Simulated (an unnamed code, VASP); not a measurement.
## One calculation of TaSi2, two programs

The input INCAR:

```
SYSTEM = TaSi2
PREC = Accurate
ENCUT = 600
EDIFF = 1E-6
ISMEAR = 0
SIGMA = 0.1
LREAL = .False.
LASPH = .True.
NELM = 60
ALGO = Normal
ISIF = 3
LWAVE = .False.
LCHARG = .False.
GGA = PE
IBRION = 2
NSW = 100
EDIFFG = -0.01
```

Contents of KPOINTS:

```
Automatic mesh
0
Gamma
  12 12 12
  0 0 0
```

POSCAR

```
TaSi2
1.0
    2.2712546442      1.3113094803      2.9345384554
   -2.2712546442      1.3113094803      2.9345384554
    0.0000000000     -2.6226189605      2.9345384554
Ta Si
1 2
Direct
    0.5000000000      0.5000000000      0.5000000000
    0.2001758814      0.2001758814      0.2001758814
    0.7998241186      0.7998241186      0.7998241186
```

Input for the unnamed code:

```yaml
crystal:
  lattice:
    - [2.2712546442, 1.3113094803, 2.9345384554]
    - [-2.2712546442, 1.3113094803, 2.9345384554]
    - [0.0, -2.6226189605, 2.9345384554]
  atoms:
    - { symbol: Ta, position: [0.5, 0.5, 0.5] }
    - { symbol: Si, position: [0.2001758814, 0.2001758814, 0.2001758814] }
    - { symbol: Si, position: [0.7998241186, 0.7998241186, 0.7998241186] }
basis:
  ecutwfc: 420
kpoints:
  mp_grid: { grid: [12, 12, 12] }
hamiltonian:
  xc: pbe
scf:
  occupations: { method: gaussian, width: 0.1 }
output:
  forces: true
  stress: true
  eigenvalues: true
relax:
  adjacent_minimum: "off"
  f_tol: 0.01
  max_steps: 80
  cell: { stress_tol: 0.05 }
```

Alike in both runs: task relaxation of cell and atoms; functional PBE; k mesh 12 × 12 × 12; occupations gaussian, width 0.1 eV; no spin polarisation.

|  | VASP | unnamed code |
| --- | --- | --- |
| version | VASP 6.6.1 | unnamed code |
| potentials or method | VASP PAW PBE potentials, release 64 (Ta_pv, Si) | scalar-relativistic, plane waves, PAW |
| plane-wave cutoff (eV) | 600 | 420 |
| valence electrons in the cell | 19 | 21 |

The unnamed code gave:

| Item | Value |
| --- | --- |
| gap on the k mesh at the Fermi level, each at its own relaxed structure (eV) | none |
| relaxed volume (Å³/atom) | 17.60 |
| relaxed length of the cell vector where the two differ most in proportion (Å) | 3.960 |

Task: Estimate VASP's values.

Result: gap on the k mesh at the Fermi level, each at its own relaxed structure (eV): none; relaxed volume (Å³/atom): 17.53; relaxed length of the cell vector where the two differ most in proportion (Å): 3.945.

A gap of «none» marks a metal or a gap that the smearing closes. VASP's potentials hold 19 valence electrons a cell and the unnamed code's 21, so a difference there can come from the potentials and not from the codes.

Neither program's run includes spin-orbit coupling.

Run times:

|  | unnamed code | VASP |
| --- | --- | --- |
| wall time | 24 s | not given |
| run on | 1 thread | 1 core |
| processor | Intel Xeon 6975P-C (Granite Rapids) | Intel Xeon 8259CL |
| launch command | `dft run input.yaml --threads 1 --pin off --max-ram 2560MiB --backend cpu --events-out ev --progress --plain --runs-dir out` | `mpirun -np 1 vasp_std > vasp.out` |

Each time is that of a single run on a host shared with other jobs, which can slow it. The unnamed code's time covers its whole relaxation, of 6 steps. The unnamed code was a development build.
